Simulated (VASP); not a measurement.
Ta2Si: single point with PBE

Ta2Si:

```
Ta Si
1.0
     0.00000    3.02215    3.02215
     3.02215    0.00000    3.02215
     3.02215    3.02215    0.00000
Ta Si
2 1
Direct
  0.25000 0.25000 0.25000
  0.75000 0.75000 0.75000
  0.00000 0.00000 0.00000
```

| Quantity | Value |
| --- | --- |
| Program | VASP 6.6.1 |
| Task | single point |
| Functional | PBE |
| Potentials or basis | VASP PAW PBE potentials, release 64 (Ta_pv, Si) |
| Cutoff | 520 eV |
| k mesh | 6 × 6 × 6 |
| Occupations | gaussian, width 0.1 eV |
| Spin | no spin polarisation |
| Dipole correction | no |
| Further INCAR settings | ALGO = Normal; EDIFF = 1e-06; NBANDS = 20 |

- Pressure: 0.4 GPa
- Band gap on the k mesh: zero (bands 13 and 14 overlap by 2.03 eV)

Levels at points of the mesh, in eV from the Fermi level:
| k point | band 9 | band 10 | band 11 | band 12 | band 13 | band 14 | band 15 | band 16 | band 17 | band 18 |
| --- | --- | --- | --- | --- | --- | --- | --- | --- | --- | --- |
| (0.00, 0.00, 0.00) | -4.53 | -4.53 | -2.91 | -2.91 | 1.72 | 3.06 | 3.06 | 3.06 | 5.61 | 5.61 |
| (0.50, 0.00, 0.00) | -3.36 | -3.36 | -1.01 | -1.01 | -0.19 | -0.02 | 0.39 | 0.39 | 0.62 | 0.62 |
| (0.50, 0.50, 0.00) | -2.77 | -2.66 | -2.20 | -2.20 | -1.87 | 0.91 | 0.91 | 1.52 | 1.52 | 3.78 |

Run time: 24 s on 1 thread of Intel Xeon 8259CL (shared host), peak memory 0.18 GiB.

Caveat: spin-orbit coupling is left out, which moves the levels of the heavy elements.
